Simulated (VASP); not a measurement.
# ReS (P6_3/mmc) in VASP: further runs, part 2 of 2

VASP 6.6.1. Earlier steps stand in the parts before.

## 4. Single point, PBEsol, collinear spin (14.74 Å³/atom)

This run uses another cell than the first one, of 14.74 Å³/atom.

INCAR reads:

```
PREC = Accurate
ENCUT = 520
EDIFF = 1E-6
ISMEAR = 0
SIGMA = 0.05
LREAL = False
LASPH = True
NELM = 150
ALGO = Normal
ISIF = 2
LWAVE = False
LCHARG = False
ISPIN = 2
MAGMOM = 0.05 0.05 0 0
LORBIT = 11
LMAXMIX = 4
GGA = PS
NBANDS = 25
```

KPOINTS reads:

```
Automatic mesh
0
Gamma
  10 10 6
```

POSCAR reads:

```
ReS
1.0
    3.5974473778      0.0000000000      0.0000000000
   -1.7987236889      3.1154808180      0.0000000000
    0.0000000000      0.0000000000      5.2621523685
Re S
2 2
Direct
    0.0000000000      0.0000000000      0.0000000000
    0.0000000000      0.0000000000      0.5000000000
    0.3333333333      0.6666666667      0.2500000000
    0.6666666667      0.3333333333      0.7500000000
```

Launch:

```console
> cat potpaw_PBE.64/Re/POTCAR potpaw_PBE.64/S/POTCAR > POTCAR
> mpirun -np 1 vasp_std > vasp.out
```

Wall time 1.8 min (1 thread of Intel Xeon Platinum 8488C (Sapphire Rapids), shared host); peak memory 0.27 GiB.

The run converged. Its results:

| Quantity | Value |
| --- | --- |
| Free energy | -34.0937 eV |
| Pressure | -1.2 GPa |
| Band gap on the k mesh | zero (filled and empty bands overlap) |
| Net moment | 0.00 μB per cell |
| Valence electrons inside the program's atomic spheres | Re 6.13; S 3.63 |

Stress tensor (GPa, compression positive):
```
-1.13  0.00  0.00
 0.00 -1.13  0.00
 0.00  0.00 -1.21
```

Levels at points of the mesh, in eV from the Fermi level:
Spin up:
```
           k point  band 11  band 12  band 13  band 14  band 15  band 16
(0.00, 0.00, 0.00)    -2.35    -2.34    -2.34     1.13     1.13     2.15
(0.50, 0.00, 0.00)    -0.83    -0.58    -0.33     0.82     1.06     1.69
(0.00, 0.00, 0.50)    -2.02    -2.02    -1.70    -1.70     2.28     2.28
(0.50, 0.00, 0.50)    -0.35    -0.35    -0.26    -0.26     1.44     1.44
```
Spin down:
| k point | band 11 | band 12 | band 13 | band 14 | band 15 | band 16 |
| --- | --- | --- | --- | --- | --- | --- |
| (0.00, 0.00, 0.00) | -2.35 | -2.34 | -2.34 | 1.13 | 1.13 | 2.15 |
| (0.50, 0.00, 0.00) | -0.83 | -0.58 | -0.33 | 0.82 | 1.06 | 1.69 |
| (0.00, 0.00, 0.50) | -2.02 | -2.02 | -1.70 | -1.70 | 2.28 | 2.28 |
| (0.50, 0.00, 0.50) | -0.35 | -0.35 | -0.26 | -0.26 | 1.44 | 1.44 |

Caveat: the PAW data sets were made with another functional, which shifts forces and pressure a little; spin-orbit coupling is left out, which moves the levels of the heavy elements.

## 5. Single point, PBEsol, collinear spin (15.03 Å³/atom)

This run uses another cell than the first one, of 15.03 Å³/atom.

Edit INCAR of step 4 so:

```diff
@@ -11,3 +11,3 @@
 LWAVE = False
-LCHARG = False
+LCHARG = True
 ISPIN = 2
@@ -17,2 +17,4 @@
 GGA = PS
+LELF = True
+LVHAR = True
 NBANDS = 25
```

KPOINTS is that of step 4.

POSCAR reads:

```
ReS
1.0
    3.6329949006      0.0000000000      0.0000000000
   -1.8164974503      3.1462658757      0.0000000000
    0.0000000000      0.0000000000      5.2608498899
Re S
2 2
Direct
    0.0000000000      0.0000000000      0.0000000000
    0.0000000000      0.0000000000      0.5000000000
    0.3333333333      0.6666666667      0.2500000000
    0.6666666667      0.3333333333      0.7500000000
```

Potentials or basis: VASP PAW PBE potentials, release 64 (Re, S).

Launch:

```console
> cat potpaw_PBE.64/Re/POTCAR potpaw_PBE.64/S/POTCAR > POTCAR
> mpirun -np 1 vasp_std > vasp.out
```

OUTCAR:

```text
PREC = Accurate
   ENCUT = 520
   EDIFF = 1E-6
   ISMEAR = 0
   LREAL = False
   LASPH = True
   NELM = 150
   ISIF = 2
   ISPIN = 2
   LORBIT = 11
   GGA = PS

 ion  position               nearest neighbor table
   1  0.000  0.000  0.000-   3 2.48   4 2.48   3 2.48   4 2.48   4 2.48   3 2.48   2 2.63   2 2.63

   2  0.000  0.000  0.500-   3 2.48   4 2.48   3 2.48   4 2.48   4 2.48   3 2.48   1 2.63   1 2.63

   3  0.333  0.667  0.250-   1 2.48   2 2.48   1 2.48   2 2.48   1 2.48   2 2.48
   4  0.667  0.333  0.750-   1 2.48   2 2.48   1 2.48   2 2.48   1 2.48   2 2.48

  LATTYP: Found a hexagonal cell.
 ALAT       =     3.6329949006
 C/A-ratio  =     1.4480752200

  Lattice vectors:

 A1 = (   3.6329949006,   0.0000000000,   0.0000000000)
 A2 = (  -1.8164974503,   3.1462658757,   0.0000000000)
 A3 = (   0.0000000000,   0.0000000000,   5.2608498899)

Analysis of symmetry for initial positions (statically):
[... 1555 lines left out ...]

------------------------ aborting loop because EDIFF is reached ----------------------------------------

  FORCE on cell =-STRESS in cart. coord.  units (eV):
  Direction    XX          YY          ZZ          XY          YZ          ZX
  --------------------------------------------------------------------------------------
  -------------------------------------------------------------------------------------
  Total       -1.9012575     -1.9012575     -1.9054644      0.0000000      0.0000000     -0.0000000
  in kB      -50.6565272    -50.6565272    -50.7686139      0.0000000      0.0000000     -0.0000000
  external PRESSURE =     -50.6938895 kB  Pullay stress =       0.0000000 kB

 VOLUME and BASIS-vectors are now :
 -----------------------------------------------------------------------------
  energy-cutoff  :      520.00
  volume of cell :       60.13
      direct lattice vectors                 reciprocal lattice vectors
     3.632994901  0.000000000  0.000000000     0.275254997  0.158918547  0.000000000
    -1.816497450  3.146265876  0.000000000     0.000000000  0.317837093  0.000000000
     0.000000000  0.000000000  5.260849890     0.000000000  0.000000000  0.190083356

 POSITION                                       TOTAL-FORCE (eV/Angst)
 -----------------------------------------------------------------------------------
      0.00000      0.00000      0.00000         0.000000      0.000000     -0.000000
      0.00000      0.00000      2.63042         0.000000      0.000000     -0.000000
     -0.00000      2.09751      1.31521         0.000000     -0.000000      0.000000
      1.81650      1.04876      3.94564        -0.000000      0.000000      0.000000
 -----------------------------------------------------------------------------------
    total drift:                                0.000000     -0.000000     -0.000000

  FREE ENERGIE OF THE ION-ELECTRON SYSTEM (eV)
  ---------------------------------------------------
  free  energy   TOTEN  =       -34.0719004557 eV

  energy  without entropy=      -34.0702448440  energy(sigma->0) =      -34.07107265

 total charge

# of ion       s       p       d       tot
------------------------------------------
    1        0.492   0.499   5.084   6.075
    2        0.492   0.499   5.084   6.075
    3        1.288   2.330   0.000   3.618
    4        1.288   2.330   0.000   3.618
--------------------------------------------------
tot          3.560   5.658  10.168  19.386

 magnetization (x)

# of ion       s       p       d       tot
------------------------------------------
    1       -0.000  -0.000  -0.000  -0.000
    2       -0.000  -0.000  -0.000  -0.000
    3        0.000   0.000   0.000   0.000
    4        0.000   0.000   0.000   0.000
--------------------------------------------------
tot          0.000   0.000  -0.000  -0.000
```

OSZICAR:

```text
N       E                     dE             d eps       ncg     rms          rms(c)
DAV:   1     0.946172562843E+02    0.94617E+02   -0.11812E+04 11103   0.111E+03
DAV:   2    -0.285806797559E+02   -0.12320E+03   -0.11404E+03 10367   0.311E+02
DAV:   3    -0.348456199233E+02   -0.62649E+01   -0.60748E+01  9753   0.106E+02
DAV:   4    -0.349943174868E+02   -0.14870E+00   -0.14732E+00  9349   0.116E+01
DAV:   5    -0.349987118316E+02   -0.43943E-02   -0.43896E-02  9591   0.298E+00    0.436E+01
DAV:   6    -0.342057843557E+02    0.79293E+00   -0.14500E+00 11048   0.261E+01    0.189E+01
DAV:   7    -0.340843167866E+02    0.12147E+00   -0.14820E-01  9200   0.252E+00    0.620E+00
DAV:   8    -0.340723213109E+02    0.11995E-01   -0.24783E-02 10128   0.200E+00    0.747E-01
DAV:   9    -0.340719706451E+02    0.35067E-03   -0.12895E-03  8568   0.240E-01    0.531E-01
DAV:  10    -0.340719183043E+02    0.52341E-04   -0.53608E-04  9664   0.234E-01    0.218E-01
DAV:  11    -0.340719085395E+02    0.97649E-05   -0.37075E-05  8864   0.536E-02    0.357E-02
DAV:  12    -0.340719010154E+02    0.75241E-05   -0.87193E-06  8786   0.527E-02    0.181E-02
DAV:  13    -0.340719004557E+02    0.55965E-06   -0.11290E-06  4765   0.132E-02
   1 F= -.34071900E+02 E0= -.34071073E+02  d E =-.165561E-02  mag=    -0.0000
```

stdout:

```text
POSCAR found type information on POSCAR ReS
 POSCAR found :  2 types and       4 ions
 scaLAPACK will be used
 -----------------------------------------------------------------------------
|                                                                             |
|                                                                             |
|     You enforced a specific xc type in the INCAR file but a different       |
|     I HOPE YOU KNOW WHAT YOU ARE DOING!                                     |
|                                                                             |
 -----------------------------------------------------------------------------

 LDA part: xc-table for (Slater+PW92), standard interpolation
 POSCAR, INCAR and KPOINTS ok, starting setup
 FFT: planning ... GRIDC
 FFT: planning ... GRID_SOFT
 FFT: planning ... GRID
 WAVECAR not read
 entering main loop
```

Run time: 2.1 min. Hardware: 1 thread of Intel Xeon Platinum 8488C (Sapphire Rapids), shared host; peak memory 0.28 GiB.

What came out:

```yaml
Free_energy: -34.0719 eV
Pressure: -5.1 GPa
Band_gap_on_the_k_mesh: zero (filled and empty bands overlap)
Net_moment: 0.00 μB per cell
Valence_electrons_inside_the_program's_atomic_spheres: Re 6.08; S 3.62
```

Caveat: the cell stands under tension; the PAW data sets were made with another functional, which shifts forces and pressure a little; spin-orbit coupling is left out, which moves the levels of the heavy elements.

## 6. Overview

| cell | gap on the mesh (eV) | pressure (GPa) | moment (μB) |
| --- | --- | --- | --- |
| a = 3.467, b = 3.467, c = 5.333 Å, angles 90.0, 90.0, 120.0°, 4 atoms | none | 12.4 | 0.00 |
| a = 3.502, b = 3.502, c = 5.336 Å, angles 90.0, 90.0, 120.0°, 4 atoms | none | 6.9 | 0.00 |
| a = 3.597, b = 3.597, c = 5.262 Å, angles 90.0, 90.0, 120.0°, 4 atoms | none | -1.2 | 0.00 |
| a = 3.633, b = 3.633, c = 5.261 Å, angles 90.0, 90.0, 120.0°, 4 atoms | none | -5.1 | 0.00 |

Alike in all rows: task single point; level PBEsol; potentials or basis VASP PAW PBE potentials, release 64 (Re, S); spin collinear; k mesh 10 × 10 × 6; cutoff (eV) 520; smearing gaussian 0.05 eV.

Caveats: the PAW data sets were made with another functional, which shifts forces and pressure a little; spin-orbit coupling is left out, which moves the levels of the heavy elements; the cell stands under pressure (at least some runs); the cell stands under tension (at least some runs).

Total energies depend on the potentials used, so only differences within one code and one set of settings carry meaning.
